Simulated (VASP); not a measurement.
# K (P-1) in VASP: single point with PBEsol

Aim: the single point of K with PBEsol.

All numbers are computed with VASP 6.6.1; they aren't measurements. Logs are shortened: lines on timing, memory, paths and dates and some standing lists are left out, and cuts for length are marked.

## 1. The cell of the first run

The typed cell holds 1 atom: a = 4.412 Å, b = 4.436 Å, c = 4.406 Å, α = 89.85°, β = 89.89°, γ = 90.56°.

## 2. Single point, PBEsol (the cell strained at random)

INCAR

```
SYSTEM = K
PREC     = Accurate       ! precision mode
ENCUT    = 520            ! plane-wave cutoff, eV
EDIFF    = 1E-6           ! SCF threshold, eV
ISMEAR   = 0              ! smearing method
SIGMA    = 0.1            ! smearing width, eV
LREAL    = .False.        ! projectors in reciprocal space
LASPH    = .True.         ! aspherical terms in the spheres
NELM     = 80             ! most SCF steps
ALGO     = Fast           ! electronic algorithm
ISIF     = 2              ! what is computed and relaxed
LWAVE    = .False.        ! write WAVECAR
LCHARG   = .False.        ! write CHGCAR
GGA      = PS             ! functional
NBANDS   = 10             ! bands
```

KPOINTS

```
regular mesh
0
Gamma
  8 8 8
  0 0 0
```

POSCAR

```
K
1.0
    4.4117779224     -0.0215521974      0.0041380219
   -0.0215521974      4.4360456967      0.0056897801
    0.0041380219      0.0056897801      4.4060450379
K
1
Direct
    0.0000000000      0.0000000000      0.0000000000
```

Potentials or basis: VASP PAW PBE potentials, release 64 (K_sv).

Started as:

```console
$ cat potpaw_PBE.64/K_sv/POTCAR > POTCAR
$ mpirun -np 1 vasp_std > vasp.out
```

OUTCAR:

```text
SYSTEM = K
   PREC = Accurate
   ENCUT = 520
   EDIFF = 1E-6
   ISMEAR = 0
   LREAL = .False.
   LASPH = .True.
   NELM = 80
   ISIF = 2
   GGA = PS

 ion  position               nearest neighbor table
   1  0.000  0.000  0.000-

  LATTYP: Found a triclinic cell.
 ALAT       =     7.6386115166
 B/A-ratio  =     0.5768130301
 C/A-ratio  =     0.5775699544
 COS(alpha) =     0.0018707840
 COS(beta)  =     0.5729913336
 COS(gamma) =     0.5793857008

  Lattice vectors:

 A1 = (   4.3943637469,   4.4201832794,   4.4158728399)
 A2 = (   0.0041380219,   0.0056897801,   4.4060450379)
 A3 = (   4.4117779224,  -0.0215521974,   0.0041380219)

Analysis of symmetry for initial positions (statically):
=====================================================================
 Subroutine PRICEL returns:
 Original cell was already a primitive cell.

 Routine SETGRP: Setting up the symmetry group for a
 triclinic supercell.

 Subroutine GETGRP returns: Found  2 space group operations
 (whereof  2 operations were pure point group operations)
 out of a pool of  2 trial point group operations.

The static configuration has the point symmetry S_2 .

Analysis of symmetry for dynamics (positions and initial velocities):
=====================================================================
 Subroutine PRICEL returns:
 Original cell was already a primitive cell.

 Routine SETGRP: Setting up the symmetry group for a
 triclinic supercell.

 Subroutine GETGRP returns: Found  2 space group operations
 (whereof  2 operations were pure point group operations)
 out of a pool of  2 trial point group operations.

The dynamic configuration has the point symmetry S_2 .

 Subroutine INISYM returns: Found  2 space group operations
 (whereof  2 operations are pure point group operations),
 and found     1 'primitive' translations

----------------------------------------------------------------------------------------

                                     Primitive cell

  volume of cell :      86.2278

  direct lattice vectors                    reciprocal lattice vectors
     4.411777922 -0.021552197  0.004138022     0.226671570  0.001101542 -0.000214305
    -0.021552197  4.436045697  0.005689780     0.001101542  0.225431718 -0.000292148
     0.004138022  0.005689780  4.406045038    -0.000214305 -0.000292148  0.226961491

  length of vectors
     4.411832506  4.436101700  4.406050655     0.226674348  0.225434599  0.226961780

  position of ions in fractional coordinates (direct lattice)
     0.000000000  0.000000000  0.000000000

  ion indices of the primitive-cell ions
   primitive index   ion index
                 1           1

----------------------------------------------------------------------------------------

 KPOINTS: regular mesh

Automatic generation of k-mesh.
 Grid dimensions read from file:
 generate k-points for:    8    8    8

 Generating k-lattice:

  Cartesian coordinates                     Fractional coordinates (reciprocal lattice)
     0.028333946  0.000137693 -0.000026788     0.125000000  0.000000000 -0.000000000
     0.000137693  0.028178965 -0.000036518     0.000000000  0.125000000  0.000000000
    -0.000026788 -0.000036518  0.028370186     0.000000000  0.000000000  0.125000000

  Length of vectors
     0.028334293  0.028179325  0.028370222

  Shift w.r.t. Gamma in fractional coordinates (k-lattice)
     0.000000000  0.000000000  0.000000000

 Subroutine IBZKPT returns following result:
 ===========================================

 Found    260 irreducible k-points:

 Following reciprocal coordinates:
            Coordinates               Weight
  0.000000  0.000000  0.000000      1.000000
  0.125000 -0.000000  0.000000      2.000000
  0.250000 -0.000000  0.000000      2.000000
  0.375000 -0.000000  0.000000      2.000000
  0.500000 -0.000000  0.000000      1.000000
  0.000000  0.125000 -0.000000      2.000000
[... 16 lines left out ...]
  0.125000  0.375000 -0.000000      2.000000
  0.250000  0.375000  0.000000      2.000000
 [... further k-points ...]
   k-points           NKPTS =    260   k-points in BZ     NKDIM =    260   number of bands    NBANDS=     10
   number of dos      NEDOS =    301   number of ions     NIONS =      1
   total plane-waves  NPLWV =  46656
   dimension x,y,z NGX =    36 NGY =   36 NGZ =   36
   dimension x,y,z NGXF=    72 NGYF=   72 NGZF=   72
   ions per type =               1
   NGX,Y,Z   is equivalent  to a cutoff of  13.57, 13.49, 13.58 a.u.
   NGXF,Y,Z  is equivalent  to a cutoff of  27.13, 26.98, 27.17 a.u.
 SYSTEM =  K
   PREC   = accura    normal or accurate (medium, high low for compatibility)
   ISTART =      0    job   : 0-new  1-cont  2-samecut
   ICHARG =      2    charge: 1-file 2-atom 10-const
   ISPIN  =      1    spin polarized calculation?
   LNONCOLLINEAR =      F non collinear calculations
   LSORBIT =      F    spin-orbit coupling
   LASPH  =      T    aspherical Exc in radial PAW
   ENCUT  =  520.0 eV  38.22 Ry    6.18 a.u.   8.20  8.25  8.19*2*pi/ulx,y,z
   NELM   =     80;   NELMIN=  2; NELMDL= -5     # of ELM steps
   EDIFF  = 0.1E-05   stopping-criterion for ELM
   LREAL  =      F    real-space projection
   EDIFFG = 0.1E-04   stopping-criterion for IOM
   NSW    =      0    number of steps for IOM
   IBRION =     -1    ionic relax: 0-MD 1-quasi-New 2-CG
   NFREE  =      0    steps in history (QN), initial steepest desc. (CG)
   ISIF   =      2    stress and relaxation
   ISYM   =      2    0-nonsym 1-usesym 2-fastsym
   POTIM  = 0.5000    time-step for ionic-motion
   TEBEG  =    0.0;   TEEND  =   0.0 temperature during run
   PSTRESS=    0.0 pullay stress
   NELECT =       9.0000    total number of electrons
   NUPDOWN=      -1.0000    fix difference up-down
   EMIN   =  10.00;   EMAX   =-10.00  energy-range for DOS
   EFERMI =   0.00;   METHOD = LEGACY
   ISMEAR =     0;   SIGMA  =   0.10  broadening in eV -4-tet -1-fermi 0-gaus
   EFERMI_NEDOS =   21; number of points for ismear=-14 and -15
   IALGO  =     68    algorithm
   IMIX   =      4    mixing-type and parameters
     AMIX     =   0.40;   BMIX     =  1.00
     AMIX_MAG =   1.60;   BMIX_MAG =  1.00
  volume/ion in A,a.u.               =      86.23       581.89
  Fermi-wavevector in a.u.,A,eV,Ry     =   0.770797  1.456595  8.083600  0.594128
  Thomas-Fermi vector in A             =   1.872078
   LORBIT       =      0    0 simple, 1 ext, 2 COOP (PROOUT), +10 PAW based schemes
   GGA     = PS    functional components
   LHFCALC =     F    Hartree Fock is set to
   AEXX    =    0.0000 exact exchange contribution
   IVDW    =     0    specifies the selected vdW correction
   LEPSILON=     F    determine dielectric tensor
   LRPA    =     F    only Hartree local field effects (RPA)
 non-spin polarized calculation
 RMM-DIIS sequential band-by-band and
 Gauss-broadening in eV      SIGMA  =   0.10
  energy-cutoff  :      520.00
  volume of cell :       86.23
 maximum number of plane-waves:      2337
 NGX is ok and might be reduce to    36
   NGX = 17   NGY = 17   NGZ = 17

 number of electron       9.0000000 magnetization

 Free energy of the ion-electron system (eV)
  ---------------------------------------------------
  ext. energy  EPLUGINS =         0.00000000
  ---------------------------------------------------
  free energy    TOTEN  =        -1.02126099 eV

  energy without entropy =       -1.01979686  energy(sigma->0) =       -1.02052893

 E-fermi :  -0.4370     XC(G=0):  -5.3094

 val. band max:       -0.5075783482   @ k =  -0.0000  -0.0000   0.5000
 cond. band min:      -0.3932705878   @ k =   0.1250   0.5000   0.0000
 fundamental gap:      0.1143077604
 Fermi energy:        -0.4370275904

 k-point     1 :       0.0000    0.0000    0.0000
  band No.  band energies     occupation
      1     -32.6991      2.00000
      2     -16.2072      2.00000
      3     -16.2061      2.00000
      4     -16.2059      2.00000
      5      -2.4072      2.00000
      6       2.4069      0.00000
      7       2.4226      0.00000
      8       5.4953      0.00000
      9       5.5614      0.00000
     10       5.5878      0.00000

 k-point     2 :       0.1250   -0.0000    0.0000
  band No.  band energies     occupation
      1     -32.6987      2.00000
      2     -16.2160      2.00000
      3     -16.2064      2.00000
      4     -16.2051      2.00000
      5      -2.2709      2.00000
      6       2.2382      0.00000
      7       2.4815      0.00000
      8       4.9334      0.00000
      9       4.9915      0.00000
     10       5.1364      0.00000

 k-point     3 :       0.2500   -0.0000    0.0000
  band No.  band energies     occupation
      1     -32.6976      2.00000
      2     -16.2396      2.00000
      3     -16.2044      2.00000
      4     -16.2031      2.00000
      5      -1.8718      2.00000
      6       1.5740      0.00000
      7       2.6674      0.00000
      8       4.4723      0.00000
      9       4.5243      0.00000
     10       5.0235      0.00000

 k-point     4 :       0.3750   -0.0000    0.0000
  band No.  band energies     occupation
      1     -32.6966      2.00000
      2     -16.2631      2.00000
      3     -16.2024      2.00000
      4     -16.2011      2.00000
      5      -1.2370      2.00000
      6       0.5989      0.00000
      7       2.8895      0.00000
      8       4.1745      0.00000
      9       4.2236      0.00000
     10       5.5557      0.00000

 k-point     5 :       0.5000   -0.0000    0.0000
  band No.  band energies     occupation
      1     -32.6961      2.00000
      2     -16.2728      2.00000
      3     -16.2016      2.00000
      4     -16.2003      2.00000
      5      -0.5140      1.72361
      6      -0.2637      0.01424
      7       2.9969      0.00000
      8       4.0718      0.00000
      9       4.1197      0.00000
     10       5.6871      0.00000

 k-point     6 :       0.0000    0.1250   -0.0000
  band No.  band energies     occupation
      1     -32.6987      2.00000
      2     -16.2166      2.00000
      3     -16.2054      2.00000
      4     -16.2051      2.00000
      5      -2.2726      2.00000
      6       2.2170      0.00000
      7       2.4899      0.00000
      8       4.9748      0.00000
      9       4.9873      0.00000
     10       5.0839      0.00000
[... 183 lines left out ...]
 k-point    21 :      -0.1250    0.2500   -0.0000
  band No.  band energies     occupation
      1     -32.6973      2.00000
      2     -16.2380      2.00000
      3     -16.2131      2.00000
      4     -16.2025      2.00000
      5      -1.7508      2.00000
      6       1.6469      0.00000
      7       2.5629      0.00000
      8       3.9751      0.00000
      9       4.5532      0.00000
     10       5.3369      0.00000

 k-point    22 :       0.0000    0.3750    0.0000
  band No.  band energies     occupation
      1     -32.6967      2.00000
      2     -16.2612      2.00000
      3     -16.2017      2.00000
      4     -16.2014      2.00000
      5      -1.2508      2.00000
      6       0.5695      0.00000
      7       2.8846      0.00000
      8       4.2208      0.00000
      9       4.2301      0.00000
     10       5.5579      0.00000

 k-point    23 :       0.1250    0.3750   -0.0000
  band No.  band energies     occupation
      1     -32.6963      2.00000
      2     -16.2601      2.00000
      3     -16.2112      2.00000
      4     -16.2006      2.00000
      5      -1.1155      2.00000
      6       0.6636      0.00000
      7       2.8126      0.00000
      8       3.8323      0.00000
      9       4.2786      0.00000
     10       5.4234      0.00000

 k-point    24 :       0.2500    0.3750    0.0000
  band No.  band energies     occupation
      1     -32.6952      2.00000
      2     -16.2574      2.00000
      3     -16.2342      2.00000
      4     -16.1987      2.00000
      5      -0.7379      1.99998
      6       0.9569      0.00000
      7       2.3270      0.00000
      8       3.3448      0.00000
      9       4.4038      0.00000
     10       4.9344      0.00000

 [... further k-points ...]

------------------------ aborting loop because EDIFF is reached ----------------------------------------

  FORCE on cell =-STRESS in cart. coord.  units (eV):
  Direction    XX          YY          ZZ          XY          YZ          ZX
  --------------------------------------------------------------------------------------
  -------------------------------------------------------------------------------------
  Total       -0.1622966     -0.1822540     -0.1571907     -0.0001446      0.0000211      0.0000097
  in kB       -3.0155930     -3.3864176     -2.9207214     -0.0026859      0.0003922      0.0001806
  external PRESSURE =      -3.1075774 kB  Pullay stress =       0.0000000 kB

 VOLUME and BASIS-vectors are now :
 -----------------------------------------------------------------------------
  energy-cutoff  :      520.00
  volume of cell :       86.23
      direct lattice vectors                 reciprocal lattice vectors
     4.411777922 -0.021552197  0.004138022     0.226671570  0.001101542 -0.000214305
    -0.021552197  4.436045697  0.005689780     0.001101542  0.225431718 -0.000292148
     0.004138022  0.005689780  4.406045038    -0.000214305 -0.000292148  0.226961491

 POSITION                                       TOTAL-FORCE (eV/Angst)
 -----------------------------------------------------------------------------------
      0.00000      0.00000      0.00000         0.000000      0.000000      0.000000
 -----------------------------------------------------------------------------------
    total drift:                                0.000000      0.000000     -0.000000

  FREE ENERGIE OF THE ION-ELECTRON SYSTEM (eV)
  ---------------------------------------------------
  free  energy   TOTEN  =        -1.0212609943 eV

  energy  without entropy=       -1.0197968633  energy(sigma->0) =       -1.02052893
```

Wall time 4.1 min (1 thread of Intel Xeon Platinum 8259CL at 2.50GHz (Skylake/Cascade Lake), shared host); peak memory 0.35 GiB.

What came out:

- Free energy: -1.0213 eV
- Pressure: -0.3 GPa
- Band gap on the k mesh: zero (an odd number of electrons rules out a gap without spin polarisation)

Caveat: the cell differs from its parent crystal (the cell strained at random); the PAW data sets were made with another functional, which shifts forces and pressure a little.
